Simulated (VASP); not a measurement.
BAs: single point with r2SCAN

The system is BAs.

```
CELL_PARAMETERS angstrom
0.00000 2.58327 2.29624
2.58327 0.00000 2.29624
2.58327 2.58327 0.00000
ATOMIC_POSITIONS crystal
B 0.00000 0.00000 0.00000
As 0.75000 0.75000 0.75000
```

This cell differs from its parent crystal: strain +0.080 along x and y, -0.040 along z.

| Item | Value |
| --- | --- |
| Program | VASP 6.6.1 |
| Task | single point |
| Functional | r2SCAN |
| Potentials or basis | VASP PAW PBE potentials, release 64 (B, As) |
| Cutoff | 520 eV |
| k mesh | 10 × 10 × 10 |
| Occupations | gaussian, width 0.05 eV |
| Spin | no spin polarisation |
| Dipole correction | no |
| Further INCAR settings | ALGO = Normal; EDIFF = 1e-06; NBANDS = 11 |

```yaml
Pressure: -12.5 GPa
Band_gap_on_the_k_mesh: zero (bands 4 and 5 overlap by 0.13 eV)
```

Stress tensor (GPa, compression positive):
```
-18.95   0.00   0.00
  0.00 -18.95   0.00
  0.00   0.00   0.35
```

Levels at points of the mesh, in eV from the Fermi level:
```csv
k point,band 1,band 2,band 3,band 4,band 5,band 6,band 7,band 8
"(0.00, 0.00, 0.00)",-15.62,-0.86,-0.86,0.13,2.33,2.97,3.15,3.15
"(0.50, 0.00, 0.00)",-12.99,-8.91,-2.84,-1.67,1.34,4.01,5.19,8.89
"(0.50, 0.50, 0.00)",-11.25,-8.32,-4.98,-4.98,0.38,0.43,10.54,10.54
"(0.50, 0.00, 0.50)",-12.03,-9.20,-4.01,-3.84,1.72,1.76,9.43,10.46
```

It took 120 s on 1 thread of AMD EPYC 7R13 Processor (Zen 3) (shared host), peak memory 0.16 GiB.

Caveat: the cell differs from its parent crystal (strain +0.080 along x and y, -0.040 along z); the stress differs along the axes, from -19 to 0 GPa; semilocal functionals underestimate gaps, and a narrow one can read as zero; the PAW data sets were made with another functional, which shifts forces and pressure a little.
